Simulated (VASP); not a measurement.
Set up this calculation in VASP 6.6.1, as the native input.

- Task: single point
- Functional: LDA
- Potentials or basis: VASP PAW LDA potentials, release 64 (Mg_sv, O)
- Cutoff: 840 eV
- k mesh: 8 × 8 × 8
- Occupations: fermi-dirac, width 0.01 eV
- Spin: no spin polarisation
- Dipole correction: no
- Further INCAR settings: ALGO = Normal; EDIFF = 1e-06; NBANDS = 15

The structure of MgO lies in POSCAR:

```
MgO
1.0
    0.0000000000      2.1061000000      2.1061000000
    2.1061000000      0.0000000000      2.1061000000
    2.1061000000      2.1061000000      0.0000000000
Mg O
1 1
Direct
    0.0000000000      0.0000000000      0.0000000000
    0.5000000000      0.5000000000      0.5000000000
```

One way to write it, as run:

INCAR

```
SYSTEM = MgO
ALGO     = Normal         ! electronic algorithm
EDIFF    = 1E-6           ! SCF threshold, eV
ENCUT    = 840            ! plane-wave cutoff, eV
GGA_COMPAT= .FALSE.      
ISIF     = 2              ! what is computed and relaxed
ISMEAR   = -1             ! smearing method
LASPH    = .TRUE.         ! aspherical terms in the spheres
LCHARG   = .FALSE.        ! write CHGCAR
LREAL    = .FALSE.        ! projectors in reciprocal space
LWAVE    = .FALSE.        ! write WAVECAR
NBANDS   = 15             ! bands
NELM     = 120            ! most SCF steps
PREC     = Accurate       ! precision mode
SIGMA    = 0.01           ! smearing width, eV
```

KPOINTS

```
k-points
0
G
  8 8 8
  0 0 0
```

Potentials or basis: VASP PAW LDA potentials, release 64 (Mg_sv, O).

Command:

```sh
$ cat potpaw_LDA.64/Mg_sv/POTCAR potpaw_LDA.64/O/POTCAR > POTCAR
$ mpirun -np 1 vasp_std > vasp.out
```

Results of the run:

```json
{"Pressure": "-5.6 GPa", "Band gap on the k mesh": "4.67 eV"}
```

Caveat: the cell stands under tension.

It took 21 s on 1 thread of AMD EPYC 7R13 Processor (Zen 3), on a shared host, peak memory 0.11 GiB.
